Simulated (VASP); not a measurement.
Input of a VASP 6.6.1 run:

Contents of INCAR:

```
PREC = Accurate ; ENCUT = 500
EDIFF = 1E-6 ; ISMEAR = 0
SIGMA = 0.05 ; LREAL = False
LASPH = True ; NELM = 120
ALGO = Normal ; ISIF = 2
LWAVE = False ; LCHARG = True
GGA = PS ; LELF = True
LVHAR = True ; NBANDS = 16
GGA_COMPAT = False
```

Contents of KPOINTS:

```
regular mesh
0
Gamma
  6 6 6
```

File POSCAR:

```
GaSb
1.0
    0.0000000000      3.0975712102      3.0975712102
    3.0975712102      0.0000000000      3.0975712102
    3.0975712102      3.0975712102      0.0000000000
Ga Sb
1 1
Direct
    0.0000000000      0.0000000000      0.0000000000
    0.7500000000      0.7500000000      0.7500000000
```

Potentials or basis: VASP PAW PBE potentials, release 64 (Ga_d, Sb).

The run is started by

```sh
$ cat potpaw_PBE.64/Ga_d/POTCAR potpaw_PBE.64/Sb/POTCAR > POTCAR
$ mpirun -np 1 vasp_std > vasp.out
```

Problem. Estimate the band gap on the k mesh.

Solution. Zero (filled and empty bands touch).

Problem. Estimate the pressure.

Solution. -1.7 GPa.

Caveat: semilocal functionals underestimate gaps, and a narrow one can read as zero; the PAW data sets were made with another functional, which shifts forces and pressure a little; spin-orbit coupling is left out, which moves the levels of the heavy elements.

Time and hardware: the PBEsol single point behind this (2 atoms in its input) took 11 s of wall time on one MPI rank of Intel Xeon 8481C. The host was shared with other jobs.
